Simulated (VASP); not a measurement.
Input of a VASP 6.6.1 run:

File INCAR:

```
  PREC = Accurate
  ENCUT = 520
  EDIFF = 1E-7
  ISMEAR = -1
  SIGMA = 0.05
  LREAL = F
  LASPH = T
  NELM = 60
  ALGO = Normal
  ISIF = 2
  LWAVE = F
  LCHARG = F
  GGA = PE
  NBANDS = 15
```

The input KPOINTS:

```
Automatic mesh
0
Gamma
  14 14 14
```

The input POSCAR:

```
BaTe
1.0
    0.0000000000      3.4100000000      3.4100000000
    3.4100000000      0.0000000000      3.4100000000
    3.4100000000      3.4100000000      0.0000000000
Ba Te
1 1
Direct
    0.0000000000      0.0000000000      0.0000000000
    0.5000000000      0.5000000000      0.5000000000
```

Potentials or basis: VASP PAW PBE potentials, release 64 (Ba_sv, Te).

Run with:

```bash
$ cat potpaw_PBE.64/Ba_sv/POTCAR potpaw_PBE.64/Te/POTCAR > POTCAR
$ mpirun -np 1 vasp_std > vasp.out
```

Predict the band gap on the k mesh.

1.33 eV (least direct gap 1.71 eV).

Predict the pressure.

4.2 GPa.

Caveat: the cell stands under pressure; spin-orbit coupling is left out, which moves the levels of the heavy elements. A k mesh can miss the band edges.

Timing: the PBE single point behind this (2 atoms in its input) took 65 s of wall time on one MPI rank of AMD EPYC 9R45 (Zen 5). The host was shared, so the time is rough.
